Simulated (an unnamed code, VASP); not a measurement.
## Two plane-wave programs on GaN

```xyz
2
Lattice="3.2096 0.0000 0.0000 -1.6048 2.7796 0.0000 0.0000 0.0000 21.5600" Properties=species:S:1:pos:R:3 pbc="T T T"
Ga    0.0000    0.0000   13.9464
N     0.0000    1.8530   13.9792
```

Alike in both runs: task single point; functional PBEsol; dispersion D3(BJ); k mesh 12 × 12 × 1; occupations gaussian, width 0.04 eV; no spin polarisation.

```csv
,VASP,unnamed code
version,VASP 6.6.1,unnamed code
potentials or method,"VASP PAW PBE potentials, release 64 (Ga_d, N), cutoff 520 eV","scalar-relativistic, plane waves, PAW"
valence electrons in the cell,18,18
```

```tsv
	VASP	unnamed code	unnamed code less VASP
gap on the k mesh at the Fermi level (eV)	2.18	2.18	-0.006
least direct gap on the mesh (eV)	2.50	2.49	-0.013
rms of the force components (eV/Å)	0.075	0.073	-0.0020
```

VASP's potentials were made for PBE, not for PBEsol, and the unnamed code warns of the same on its side. Atom by atom the forces differ by 0.002 eV/Å (rms over components).

Time and hardware:

|  | VASP | unnamed code |
| --- | --- | --- |
| wall time | not given | 3.7 s |
| run on | 1 core | 2 threads |
| processor | Intel Xeon 8259CL | Intel Xeon Platinum 8259CL (Skylake/Cascade Lake) |
| launch command | `mpirun -np 1 vasp_std > vasp.out` | `dft run input.yaml --threads 2 --pin off --max-ram 5120MiB --backend cpu --events-out ev --progress --plain --runs-dir out` |

Each time is that of a single run on a host shared with other jobs, which can slow it. A time includes anything else that the run computed. The unnamed code was a development build. These times show the scale of the cost.
